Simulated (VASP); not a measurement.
Runs of VASP 6.6.1 on BaO. It takes space group Fm-3m (No. 225, cubic). The conventional cell has a = 5.544 Å, b = 5.544 Å, c = 5.544 Å, α = 90.00°, β = 90.00°, γ = 90.00°. Ba (site symmetry m-3m) has 6 O at 2.77 Å within 3.7 Å. O (site symmetry m-3m) has 6 Ba at 2.77 Å within 3.7 Å. 

```csv
task,level,potentials or basis,k mesh,cutoff (eV),GW scheme,GW iterations,cutoff of the response function,frequency points,empty bands,gap on the mesh (eV),pressure (GPa)
single point,PBEsol,"VASP PAW PBE potentials, release 64 (Ba_sv, O)",4 × 4 × 4,600,-,-,-,-,-,(b),-0.5
single point,LDA,"VASP PAW LDA potentials, release 64 (Ba_sv, O)",4 × 4 × 4,600,-,-,-,-,-,1.83,(a)
single point,PBE,"VASP PAW PBE potentials, release 64 (Ba_sv, O)",8 × 8 × 8,600,-,-,-,-,-,1.98,2.8
single point,PBE,"VASP PAW PBE potentials, release 64 (Ba_sv, O)",6 × 6 × 6,600,-,-,-,-,-,1.98,2.8
single point,r2SCAN,"VASP PAW PBE potentials, release 64 (Ba_sv, O)",4 × 4 × 4,660,-,-,-,-,-,2.31,1.6
```

Alike in all rows: no spin polarisation; cell a = 3.920 Å, angles 60.0°, 2 atoms; smearing gaussian 0.01 eV.

Question: Fill in the values left out.

Answer: (a) -2.8; (b) 1.87.

Caveats: some runs use coarse meshes; spin-orbit coupling is left out, which moves the levels of the heavy elements; the PAW data sets were made with another functional, which shifts forces and pressure a little (some runs).

A k mesh can miss the band edges, and the runs leave out spin-orbit coupling on Ba.

Wall-clock times with 2 atoms in the input: LDA single point, 5.1 s; PBEsol single point, 7.3 s; PBE single point (2 runs), 11 to 16 s each; r2SCAN single point, 49 s. They ran on one MPI rank of AMD EPYC 7R43 (Zen 3). Launch command: `mpirun -np 1 vasp_std > vasp.out`. The times give a sense of scale, and aren't a controlled comparison. The hosts were shared, so the times are rough.
